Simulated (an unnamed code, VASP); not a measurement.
BiOs3: VASP beside the unnamed code

```
CELL_PARAMETERS angstrom
-2.04854 2.04854 3.93301
2.04854 -2.04854 3.93301
2.04854 2.04854 -3.93301
ATOMIC_POSITIONS crystal
Bi 0.00000 0.00000 0.00000
Os 0.50000 0.50000 0.00000
Os 0.25000 0.75000 0.50000
Os 0.75000 0.25000 0.50000
```

Alike in both runs: functional PBE; k mesh 6 × 6 × 6; occupations gaussian, width 0.1 eV; no spin polarisation.

The unnamed code relaxed the structure, and its values are those at the end. VASP's run is a single point on that final structure, the one shown.

```csv
,VASP,unnamed code
version,VASP 6.6.1,unnamed code
potentials or method,"VASP PAW PBE potentials, release 64 (Bi_d, Os)","scalar-relativistic, plane waves, PAW"
plane-wave cutoff (eV),520,420
valence electrons in the cell,39,63
```

```csv
,VASP,unnamed code,unnamed code less VASP
gap on the k mesh at the Fermi level (eV),none,none,-
pressure (GPa),0.2,0.0,-0.22
```

A gap of «none» marks a metal or a gap that the smearing closes. VASP's potentials hold 39 valence electrons a cell and the unnamed code's 63, so a difference there can come from the potentials and not from the codes.

The k mesh is coarse, so the values compare programs but aren't converged. Neither program's run includes spin-orbit coupling.

Cost of the runs:

|  | VASP | unnamed code |
| --- | --- | --- |
| wall time | not given | 8.3 s |
| run on | 1 core | 1 thread |
| processor | Intel Xeon 6975P-C (Granite Rapids) | AMD EPYC 9B45 (Zen 5) |
| launch command | `mpirun -np 1 vasp_std > vasp.out` | `dft run input.yaml --threads 1 --pin off --max-ram 2560MiB --backend cpu --events-out ev --progress --plain --runs-dir out` |

Each time is that of a single run on a host shared with other jobs, which can slow it. The unnamed code's time covers its whole relaxation, of 6 steps. The unnamed code was a development build. These times show the scale of the cost.
